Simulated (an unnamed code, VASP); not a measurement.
# Cu: VASP beside the unnamed code

INCAR

```
SYSTEM = Cu
  ALGO = Normal
  DIPOL = 0.5 0.5 0.500
  EDIFF = 1E-6
  ENCUT = 520
  GGA = PE
  IDIPOL = 3
  ISIF = 2
  ISMEAR = -1
  LASPH = .True.
  LCHARG = .False.
  LDIPOL = .True.
  LREAL = .False.
  LWAVE = .False.
  NBANDS = 36
  NELM = 60
  PREC = Accurate
  SIGMA = 0.05
```

File KPOINTS:

```
k-points
0
Gamma
  16 11 1
  0 0 0
```

Contents of POSCAR:

```
Cu
1.0
    2.5664536728      0.0000000000      0.0000000000
    0.0000000000      3.6295135912      0.0000000000
    0.0000000000      0.0000000000     21.1329000000
Cu
5
Direct
    0.0000000000      0.0000000000      0.3785564844
    0.5000000000      0.5000000000      0.4392782420
    0.0000000000      0.0000000000      0.5000000000
    0.5000000000      0.5000000000      0.5607217580
    0.0000000000      0.0000000000      0.6214435156
```

Input for the unnamed code:

```yaml
crystal:
  lattice:
    - [2.5664536728, 0.0, 0.0]
    - [0.0, 3.6295135912, 0.0]
    - [0.0, 0.0, 21.1329]
  atoms:
    - { symbol: Cu, position: [0.0, 0.0, 0.3785564844] }
    - { symbol: Cu, position: [0.5, 0.5, 0.439278242] }
    - { symbol: Cu, position: [0.0, 0.0, 0.5] }
    - { symbol: Cu, position: [0.5, 0.5, 0.560721758] }
    - { symbol: Cu, position: [0.0, 0.0, 0.6214435156] }
kpoints:
  mp_grid: { grid: [16, 11, 1] }
scf:
  occupations: { method: fermi_dirac, width: 0.05 }
hamiltonian:
  xc: pbe
  pseudopotentials: { kind: all_electron, lapw: { basis_error: 0.001 } }
output:
  forces: true
  stress: true
  eigenvalues: true
  populations: true
  dos: { projected: true, de: 0.2, e_range: [-14, 8] }
efield:
  axis: 3
  amplitude: 0
  dipole_correction: true
```

Alike in both runs: task single point; functional PBE; k mesh 16 × 11 × 1; occupations fermi-dirac, width 0.05 eV; no spin polarisation.

|  | VASP | unnamed code |
| --- | --- | --- |
| version | VASP 6.6.1 | unnamed code |
| potentials or method | VASP PAW PBE potentials, release 64 (Cu), cutoff 520 eV | all-electron LAPW, scalar-relativistic |

The unnamed code gave:

```
rms of the force components (eV/Å) : 0.192
```

Question: Estimate VASP's values.

Answer: rms of the force components (eV/Å): 0.184.

Atom by atom the forces differ by 0.011 eV/Å (rms over components). The unnamed code ran all-electron here, and VASP with PAW potentials.

How long it took:

|  | VASP | unnamed code |
| --- | --- | --- |
| wall time | not given | 127 s |
| run on | 1 core | 2 threads |
| processor | AMD EPYC 9R45 (Zen 5) | Intel Xeon 6975P-C (Granite Rapids) |
| launch command | `mpirun -np 1 vasp_std > vasp.out` | `dft run input.yaml --threads 2 --pin off --max-ram 4096MiB --backend cpu --events-out ev --progress --plain --runs-dir out` |

Each time is that of a single run on a host shared with other jobs, which can slow it. A time includes anything else that the run computed. The unnamed code was a development build.
